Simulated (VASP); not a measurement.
A run of VASP 6.6.1 is set up as follows.

POSCAR

```
As
1.0
    1.8807968987      1.0858785957      3.5140619945
   -1.8807968987      1.0858785957      3.5140619945
    0.0000000000     -2.1717571915      3.5140619945
As
2
Direct
    0.2260000000      0.2260000000      0.2260000000
    0.7740000000      0.7740000000      0.7740000000
```

Contents of INCAR.step1:

```
PREC     = Accurate       # precision mode
ENCUT    = 520            # plane-wave cutoff, eV
EDIFF    = 1E-5           # SCF threshold, eV
ISMEAR   = -1             # smearing method
SIGMA    = 0.05           # smearing width, eV
LREAL    = F              # projectors in reciprocal space
LASPH    = T              # aspherical terms in the spheres
NELM     = 80             # most SCF steps
ALGO     = Normal         # electronic algorithm
ISIF     = 2              # what is computed and relaxed
LWAVE    = T              # write WAVECAR
LCHARG   = F              # write CHGCAR
GGA      = PE             # functional
NBANDS   = 12             # bands
```

Contents of INCAR.step2:

```
PREC     = Accurate       # precision mode
ENCUT    = 520            # plane-wave cutoff, eV
EDIFF    = 1E-7           # SCF threshold, eV
ISMEAR   = -1             # smearing method
SIGMA    = 0.05           # smearing width, eV
LREAL    = F              # projectors in reciprocal space
LASPH    = T              # aspherical terms in the spheres
NELM     = 80             # most SCF steps
ALGO     = Normal         # electronic algorithm
ISIF     = 2              # what is computed and relaxed
LWAVE    = F              # write WAVECAR
LCHARG   = F              # write CHGCAR
METAGGA  = R2SCAN         # meta-GGA
LHFCALC  = T              # exact exchange
AEXX     = 0.25           # exact-exchange fraction
LMIXTAU  = T            
PRECFOCK = Normal       
ISTART   = 1            
NBANDS   = 12             # bands
```

File KPOINTS:

```
Automatic mesh
0
Gamma
  5 5 5
```

Potentials or basis: VASP PAW PBE potentials, release 64 (As).

Launch:

```bash
$ cat potpaw_PBE.64/As/POTCAR > POTCAR
$ cp INCAR.step1 INCAR
$ mpirun -np 1 vasp_std > vasp.out
$ cp INCAR.step2 INCAR
$ mpirun -np 1 vasp_std > vasp.out
```

Question: Estimate the largest force.

Answer: 0.216 eV/Å.

Question: What does it give for the pressure?

Answer: -0.7 GPa.

Stress tensor (GPa, compression positive):
```
-0.83  0.00  0.00
 0.00 -0.83  0.00
 0.00  0.00 -0.51
```

Caveat: the PAW data sets were made with another functional, which shifts forces and pressure a little.

Time and hardware: the VASP run behind this (2 atoms in its input) took 11 min of wall time on one MPI rank of Intel Xeon 6975P-C (Granite Rapids). The host was shared with other jobs.
